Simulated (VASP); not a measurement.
# CuF (P6_3/mmc) in VASP: notebook

CuF is run at these levels: r2SCAN; tasks: single point.

All numbers are computed with VASP 6.6.1; they aren't measurements. Logs are shortened: lines on timing, memory, paths and dates and some standing lists are left out, and cuts for length are marked.

## (1) The cell of the first run

Symmetry: P6_3/mmc, No. 194, hexagonal system. The conventional cell has a = 3.543 Å, b = 3.543 Å, c = 5.133 Å, α = 90.00°, β = 90.00°, γ = 120.00°. Within 2.7 Å of Cu (site symmetry -6m2) lie 5 F at 2.05 to 2.57 Å. Within 2.7 Å of F (site symmetry -6m2) lie 5 Cu at 2.05 to 2.57 Å.

## (2) Single point, r2SCAN (13.95 Å³/atom)

The input, POSCAR:

```
CuF
1.0
    3.5433985803      0.0000000000      0.0000000000
   -1.7716992901      3.0686731862      0.0000000000
    0.0000000000      0.0000000000      5.1328452006
Cu F
2 2
Direct
    0.3333333333      0.6666666667      0.2500000000
    0.6666666667      0.3333333333      0.7500000000
    0.6666666667      0.3333333333      0.2500000000
    0.3333333333      0.6666666667      0.7500000000
```

The input, INCAR.step1:

```
SYSTEM = CuF
PREC = Accurate
ENCUT = 900
ISMEAR = -1
SIGMA = 0.02
LREAL = .False.
LASPH = .True.
NELM = 120
NBANDS = 34
GGA = PE
ALGO = Normal
EDIFF = 1E-5
LWAVE = .True.
LCHARG = .False.
GGA_COMPAT = .False.
```

The input, INCAR.step2:

```
SYSTEM = CuF
PREC = Accurate
ENCUT = 900
EDIFF = 1E-6
ISMEAR = -1
SIGMA = 0.02
LREAL = .False.
LASPH = .True.
NELM = 120
ALGO = Normal
ISIF = 2
LWAVE = .False.
LCHARG = .False.
METAGGA = R2SCAN
LMIXTAU = .True.
NBANDS = 34
ISTART = 1
GGA_COMPAT = .False.
```

The input, KPOINTS:

```
regular mesh
0
Gamma
  9 9 4
  0 0 0
```

Potentials or basis: VASP PAW PBE potentials, release 64 (Cu_sv_GW, F).

Command:

```
cat potpaw_PBE.64/Cu_sv_GW/POTCAR potpaw_PBE.64/F/POTCAR > POTCAR
cp INCAR.step1 INCAR
mpirun -np 1 vasp_std > vasp.out
cp INCAR.step2 INCAR
mpirun -np 1 vasp_std > vasp.out
```

OUTCAR:

```text
SYSTEM = CuF
   PREC = Accurate
   ENCUT = 900
   EDIFF = 1E-6
   ISMEAR = -1
   LREAL = .False.
   LASPH = .True.
   NELM = 120
   ISIF = 2
   METAGGA = R2SCAN
   ISTART = 1

 ion  position               nearest neighbor table
   1  0.333  0.667  0.250-   3 2.05   3 2.05   3 2.05
   2  0.667  0.333  0.750-   4 2.05   4 2.05   4 2.05
   3  0.667  0.333  0.250-   1 2.05   1 2.05   1 2.05
   4  0.333  0.667  0.750-   2 2.05   2 2.05   2 2.05

  LATTYP: Found a hexagonal cell.
 ALAT       =     3.5433985803
 C/A-ratio  =     1.4485655746

  Lattice vectors:

 A1 = (   3.5433985803,   0.0000000000,   0.0000000000)
 A2 = (  -1.7716992901,   3.0686731862,   0.0000000000)
 A3 = (   0.0000000000,   0.0000000000,   5.1328452006)

Analysis of symmetry for initial positions (statically):
=====================================================================
 Subroutine PRICEL returns:
 Original cell was already a primitive cell.

 Routine SETGRP: Setting up the symmetry group for a
 hexagonal supercell.

 Subroutine GETGRP returns: Found 24 space group operations
 (whereof 12 operations were pure point group operations)
 out of a pool of 24 trial point group operations.

The static configuration has the point symmetry D_3d.
 The point group associated with its full space group is D_6h.

Analysis of symmetry for dynamics (positions and initial velocities):
=====================================================================
 Subroutine PRICEL returns:
 Original cell was already a primitive cell.

 Routine SETGRP: Setting up the symmetry group for a
 hexagonal supercell.

 Subroutine GETGRP returns: Found 24 space group operations
 (whereof 12 operations were pure point group operations)
 out of a pool of 24 trial point group operations.

The dynamic configuration has the point symmetry D_3d.
 The point group associated with its full space group is D_6h.

 Subroutine INISYM returns: Found 24 space group operations
 (whereof 12 operations are pure point group operations),
 and found     1 'primitive' translations

----------------------------------------------------------------------------------------

                                     Primitive cell

  volume of cell :      55.8122

  direct lattice vectors                    reciprocal lattice vectors
     3.543398580  0.000000000  0.000000000     0.282214935  0.162936869  0.000000000
    -1.771699290  3.068673186  0.000000000     0.000000000  0.325873737  0.000000000
     0.000000000  0.000000000  5.132845201     0.000000000  0.000000000  0.194823721

  length of vectors
     3.543398580  3.543398580  5.132845201     0.325873737  0.325873737  0.194823721

  position of ions in fractional coordinates (direct lattice)
     0.333333333  0.666666667  0.250000000
     0.666666667  0.333333333  0.750000000
     0.666666667  0.333333333  0.250000000
     0.333333333  0.666666667  0.750000000

  ion indices of the primitive-cell ions
   primitive index   ion index
                 1           1
                 2           2
                 3           3
                 4           4

----------------------------------------------------------------------------------------

 KPOINTS: regular mesh

Automatic generation of k-mesh.
 Grid dimensions read from file:
 generate k-points for:    9    9    4

 Generating k-lattice:

  Cartesian coordinates                     Fractional coordinates (reciprocal lattice)
     0.031357215  0.018104097  0.000000000     0.111111111 -0.000000000  0.000000000
     0.000000000  0.036208193  0.000000000     0.000000000  0.111111111  0.000000000
     0.000000000  0.000000000  0.048705930     0.000000000  0.000000000  0.250000000

  Length of vectors
     0.036208193  0.036208193  0.048705930

  Shift w.r.t. Gamma in fractional coordinates (k-lattice)
     0.000000000  0.000000000  0.000000000

 Subroutine IBZKPT returns following result:
 ===========================================

 Found     36 irreducible k-points:

 Following reciprocal coordinates:
            Coordinates               Weight
  0.000000  0.000000  0.000000      1.000000
  0.111111  0.000000  0.000000      6.000000
  0.222222 -0.000000  0.000000      6.000000
  0.333333  0.000000  0.000000      6.000000
  0.444444 -0.000000  0.000000      6.000000
  0.111111  0.111111  0.000000      6.000000
[... 16 lines left out ...]
  0.333333  0.222222  0.250000     24.000000
  0.333333  0.333333  0.250000      4.000000
 [... further k-points ...]
   k-points           NKPTS =     36   k-points in BZ     NKDIM =     36   number of bands    NBANDS=     34
   number of dos      NEDOS =    301   number of ions     NIONS =      4
   total plane-waves  NPLWV =  64800
   dimension x,y,z NGX =    36 NGY =   36 NGZ =   50
   dimension x,y,z NGXF=    72 NGYF=   72 NGZF=  100
   ions per type =               2   2
   NGX,Y,Z   is equivalent  to a cutoff of  16.89, 16.89, 16.19 a.u.
   NGXF,Y,Z  is equivalent  to a cutoff of  33.78, 33.78, 32.39 a.u.
 SYSTEM =  CuF
   PREC   = accura    normal or accurate (medium, high low for compatibility)
   ISTART =      1    job   : 0-new  1-cont  2-samecut
   ICHARG =      0    charge: 1-file 2-atom 10-const
   ISPIN  =      1    spin polarized calculation?
   LNONCOLLINEAR =      F non collinear calculations
   LSORBIT =      F    spin-orbit coupling
   LASPH  =      T    aspherical Exc in radial PAW
   ENCUT  =  900.0 eV  66.15 Ry    8.13 a.u.   8.67  8.67 12.56*2*pi/ulx,y,z
   NELM   =    120;   NELMIN=  2; NELMDL=  0     # of ELM steps
   EDIFF  = 0.1E-05   stopping-criterion for ELM
   LREAL  =      F    real-space projection
   EDIFFG = 0.1E-04   stopping-criterion for IOM
   NSW    =      0    number of steps for IOM
   IBRION =     -1    ionic relax: 0-MD 1-quasi-New 2-CG
   NFREE  =      0    steps in history (QN), initial steepest desc. (CG)
   ISIF   =      2    stress and relaxation
   ISYM   =      2    0-nonsym 1-usesym 2-fastsym
   POTIM  = 0.5000    time-step for ionic-motion
   TEBEG  =    0.0;   TEEND  =   0.0 temperature during run
   PSTRESS=    0.0 pullay stress
   NELECT =      52.0000    total number of electrons
   NUPDOWN=      -1.0000    fix difference up-down
   EMIN   =  10.00;   EMAX   =-10.00  energy-range for DOS
   EFERMI =   0.00;   METHOD = LEGACY
   ISMEAR =    -1;   SIGMA  =   0.02  broadening in eV -4-tet -1-fermi 0-gaus
   EFERMI_NEDOS =   21; number of points for ismear=-14 and -15
   IALGO  =     38    algorithm
   IMIX   =      4    mixing-type and parameters
     AMIX     =   0.40;   BMIX     =  1.00
     AMIX_MAG =   1.60;   BMIX_MAG =  1.00
  volume/ion in A,a.u.               =      13.95        94.16
  Fermi-wavevector in a.u.,A,eV,Ry     =   1.598943  3.021564 34.784914  2.556619
  Thomas-Fermi vector in A             =   2.696314
   LORBIT       =      0    0 simple, 1 ext, 2 COOP (PROOUT), +10 PAW based schemes
   METAGGA = R2SCAN    functional components
   LHFCALC =     F    Hartree Fock is set to
   AEXX    =    0.0000 exact exchange contribution
   IVDW    =     0    specifies the selected vdW correction
   LEPSILON=     F    determine dielectric tensor
   LRPA    =     F    only Hartree local field effects (RPA)
 non-spin polarized calculation
  energy-cutoff  :      900.00
  volume of cell :       55.81
 maximum number of plane-waves:      3447
 NGX is ok and might be reduce to    36

 number of electron      51.9999990 magnetization

 Free energy of the ion-electron system (eV)
  ---------------------------------------------------
  ext. energy  EPLUGINS =         0.00000000
  ---------------------------------------------------
  free energy    TOTEN  =       -31.73161858 eV

  energy without entropy =      -31.72750900  energy(sigma->0) =      -31.72956379

 E-fermi :   2.8114     XC(G=0): -10.6861

 val. band max:        2.8109558090   @ k =   0.0000   0.0000   0.2500
 cond. band min:       2.8185092767   @ k =   0.0000   0.0000   0.5000
 fundamental gap:      0.0075534678
 Fermi energy:         2.8114013457

 k-point     1 :       0.0000    0.0000    0.0000
  band No.  band energies     occupation
      1    -111.6207      2.00000
      2    -111.6205      2.00000
      3     -67.5785      2.00000
      4     -67.5748      2.00000
      5     -67.5092      2.00000
      6     -67.5092      2.00000
[... 26 lines left out ...]
     33      15.2221      0.00000
     34      17.2645      0.00000

 k-point     2 :       0.1111    0.0000    0.0000
  band No.  band energies     occupation
      1    -111.6207      2.00000
      2    -111.6205      2.00000
      3     -67.5784      2.00000
      4     -67.5749      2.00000
      5     -67.5094      2.00000
      6     -67.5092      2.00000
[... 26 lines left out ...]
     33      15.7876      0.00000
     34      17.2457      0.00000

 k-point     3 :       0.2222   -0.0000    0.0000
  band No.  band energies     occupation
      1    -111.6207      2.00000
      2    -111.6205      2.00000
      3     -67.5780      2.00000
      4     -67.5751      2.00000
      5     -67.5098      2.00000
      6     -67.5094      2.00000
[... 26 lines left out ...]
     33      15.0768      0.00000
     34      16.8271      0.00000
[... 704 lines left out ...]
 k-point    23 :       0.3333    0.2222    0.2500
  band No.  band energies     occupation
      1    -111.6205      2.00000
      2    -111.6205      2.00000
      3     -67.5769      2.00000
      4     -67.5763      2.00000
      5     -67.5102      2.00000
      6     -67.5099      2.00000
[... 26 lines left out ...]
     33      14.2275      0.00000
     34      15.4954      0.00000

 k-point    24 :       0.3333    0.3333    0.2500
  band No.  band energies     occupation
      1    -111.6205      2.00000
      2    -111.6205      2.00000
      3     -67.5766      2.00000
      4     -67.5766      2.00000
      5     -67.5100      2.00000
      6     -67.5099      2.00000
[... 26 lines left out ...]
     33      15.2099      0.00000
     34      15.7584      0.00000

 [... further k-points ...]

------------------------ aborting loop because EDIFF is reached ----------------------------------------

  FORCE on cell =-STRESS in cart. coord.  units (eV):
  Direction    XX          YY          ZZ          XY          YZ          ZX
  --------------------------------------------------------------------------------------
  -------------------------------------------------------------------------------------
  Total       -1.0440746     -1.0440746     -0.5341640     -0.0000000     -0.0000000     -0.0000000
  in kB      -29.9718328    -29.9718328    -15.3340334     -0.0000000     -0.0000000     -0.0000000
  external PRESSURE =     -25.0925663 kB  Pullay stress =       0.0000000 kB

 VOLUME and BASIS-vectors are now :
 -----------------------------------------------------------------------------
  energy-cutoff  :      900.00
  volume of cell :       55.81
      direct lattice vectors                 reciprocal lattice vectors
     3.543398580  0.000000000  0.000000000     0.282214935  0.162936869  0.000000000
    -1.771699290  3.068673186  0.000000000     0.000000000  0.325873737  0.000000000
     0.000000000  0.000000000  5.132845201     0.000000000  0.000000000  0.194823721

 POSITION                                       TOTAL-FORCE (eV/Angst)
 -----------------------------------------------------------------------------------
     -0.00000      2.04578      1.28321         0.000000      0.000000      0.000000
      1.77170      1.02289      3.84963        -0.000000      0.000000      0.000000
      1.77170      1.02289      1.28321         0.000000     -0.000000      0.000000
     -0.00000      2.04578      3.84963         0.000000      0.000000      0.000000
 -----------------------------------------------------------------------------------
    total drift:                                0.000001     -0.000000      0.000000

  FREE ENERGIE OF THE ION-ELECTRON SYSTEM (eV)
  ---------------------------------------------------
  free  energy   TOTEN  =       -31.7316185834 eV

  energy  without entropy=      -31.7275089962  energy(sigma->0) =      -31.72956379
```

Wall time 8.4 min (1 thread of Intel Xeon Platinum 8259CL at 2.50GHz (Skylake/Cascade Lake), shared host); peak memory 0.36 GiB.

What came out:

| Quantity | Value |
| --- | --- |
| Free energy | -31.7316 eV |
| Pressure | -2.5 GPa |
| Band gap on the k mesh | zero (bands 26 and 27 overlap by 0.05 eV) |

Stress tensor (GPa, compression positive):
```
-3.00  0.00  0.00
 0.00 -3.00  0.00
 0.00  0.00 -1.53
```

Caveat: semilocal functionals underestimate gaps, and a narrow one can read as zero; the PAW data sets were made with another functional, which shifts forces and pressure a little. With open d or f shells a metallic result of r2SCAN can be an artefact of self-interaction; +U or a hybrid may open a gap.

(Continued in part 2 of 2.)
